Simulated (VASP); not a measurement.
A run of VASP 6.6.1:

File INCAR:

```
ALGO     = Normal         # electronic algorithm
EDIFF    = 1E-6           # SCF threshold, eV
ENCUT    = 500            # plane-wave cutoff, eV
GGA      = PE             # functional
GGA_COMPAT= False        
ISIF     = 2              # what is computed and relaxed
ISMEAR   = 0              # smearing method
LASPH    = True           # aspherical terms in the spheres
LCHARG   = False          # write CHGCAR
LREAL    = False          # projectors in reciprocal space
LWAVE    = False          # write WAVECAR
NBANDS   = 15             # bands
NELM     = 120            # most SCF steps
PREC     = Accurate       # precision mode
SIGMA    = 0.02           # smearing width, eV
```

File KPOINTS:

```
k-points
0
Gamma
  6 6 6
```

POSCAR

```
CsBr
1.0
    0.0000000000      3.6843073626      3.6843073626
    3.6843073626      0.0000000000      3.6843073626
    3.6843073626      3.6843073626      0.0000000000
Cs Br
1 1
Direct
    0.0000000000      0.0000000000      0.0000000000
    0.5000000000      0.5000000000      0.5000000000
```

Potentials or basis: VASP PAW PBE potentials, release 64 (Cs_sv, Br).

Launch:

```sh
$ cat potpaw_PBE.64/Cs_sv/POTCAR potpaw_PBE.64/Br/POTCAR > POTCAR
$ mpirun -np 1 vasp_std > vasp.out
```

Hardware: 1 thread of Intel(R) Xeon(R) Platinum 8488C (Sapphire Rapids) (shared host).

Q: How long does it take, and how much memory?

A: Run time: 28 s on 1 thread of Intel(R) Xeon(R) Platinum 8488C (Sapphire Rapids), with other jobs on the host, peak memory 0.24 GiB. Counts: scf iterations 13, k points 16.
